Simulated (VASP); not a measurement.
Wanted: the native input for a VASP 6.6.1 run.

```yaml
Task: single point
Functional: PBE
Potentials_or_basis: VASP PAW PBE potentials, release 64 (Ta_pv, Te)
Cutoff: 500 eV
k_mesh: 7 × 7 × 7
Occupations: gaussian, width 0.017 eV
Spin: no spin polarisation
Dipole_correction: no
Further_INCAR_settings: ALGO = Normal; EDIFF = 1e-06; NBANDS = 16
```

The structure of TaTe lies in POSCAR:

```
TaTe
1.0
    3.6169455900      0.0000000000      0.0000000000
    0.0000000000      3.6169455900      0.0000000000
    0.0000000000      0.0000000000      3.6169455900
Ta Te
1 1
Direct
    0.0000000000      0.0000000000      0.0000000000
    0.5000000000      0.5000000000      0.5000000000
```

These files were run (other wordings do the same):

INCAR

```
SYSTEM = TaTe
PREC = Accurate
ENCUT = 500
EDIFF = 1E-6
ISMEAR = 0
SIGMA = 0.017
LREAL = .FALSE.
LASPH = .TRUE.
NELM = 120
ALGO = Normal
ISIF = 2
LWAVE = .FALSE.
LCHARG = .FALSE.
GGA = PE
NBANDS = 16
GGA_COMPAT = .FALSE.
```

KPOINTS

```
regular mesh
0
G
  7 7 7
  0 0 0
```

Potentials or basis: VASP PAW PBE potentials, release 64 (Ta_pv, Te).

Launch:

```sh
$ cat potpaw_PBE.64/Ta_pv/POTCAR potpaw_PBE.64/Te/POTCAR > POTCAR
$ mpirun -np 1 vasp_std > vasp.out
```

It gave:

```json
{"Pressure": "-16.6 GPa", "Band gap on the k mesh": "zero (an odd number of electrons rules out a gap without spin polarisation)"}
```

Caveat: the cell stands under tension; spin-orbit coupling is left out, which moves the levels of the heavy elements.

It took 23 s on 1 thread of Intel Xeon 8259CL, with other jobs on the host, peak memory 0.16 GiB.
